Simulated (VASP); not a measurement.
Here is a VASP 6.6.1 calculation.

Contents of INCAR:

```
SYSTEM = Zr3H
ALGO = Normal
DIPOL = 0.5 0.5 0.357
EDIFF = 1E-6
ENCUT = 400
GGA = PE
GGA_COMPAT = .False.
IDIPOL = 3
ISIF = 2
ISMEAR = 0
LASPH = .True.
LCHARG = .True.
LDIPOL = .True.
LELF = .True.
LREAL = .False.
LVACPOTAV = .True.
LVHAR = .True.
LWAVE = .False.
NBANDS = 26
NELM = 120
NELMDL = -8
PREC = Accurate
SIGMA = 0.1
```

KPOINTS

```
k-points
0
Gamma
  9 9 1
  0 0 0
```

POSCAR

```
Zr3H
1.0
    3.0956614539      0.0000000000      0.0000000000
   -1.0318871513      2.9186176084      0.0000000000
    0.0000000000      0.0000000000     21.8321902890
Zr H
3 1
Direct
    0.5000000000      0.5000000000      0.1832156988
    0.0000000000      0.0000000000      0.2941678493
    0.5000000000      0.5000000000      0.4045489789
    0.6666666667      0.6666666667      0.5469991847
```

Potentials or basis: VASP PAW PBE potentials, release 64 (Zr_sv, H).

Run with:

```bash
$ cat potpaw_PBE.64/Zr_sv/POTCAR potpaw_PBE.64/H/POTCAR > POTCAR
$ mpirun -np 1 vasp_std > vasp.out
```

(1) What does it give for the largest force?

(2) Predict the band gap on the k mesh.

Results:

(1) 1.244 eV/Å.

(2) zero (an odd number of electrons rules out a gap without spin polarisation).

Timing: the PBE single point behind this (4 atoms in its input) took 2.5 min on one MPI rank of Intel Xeon 8481C. The host was shared, so the time is rough.
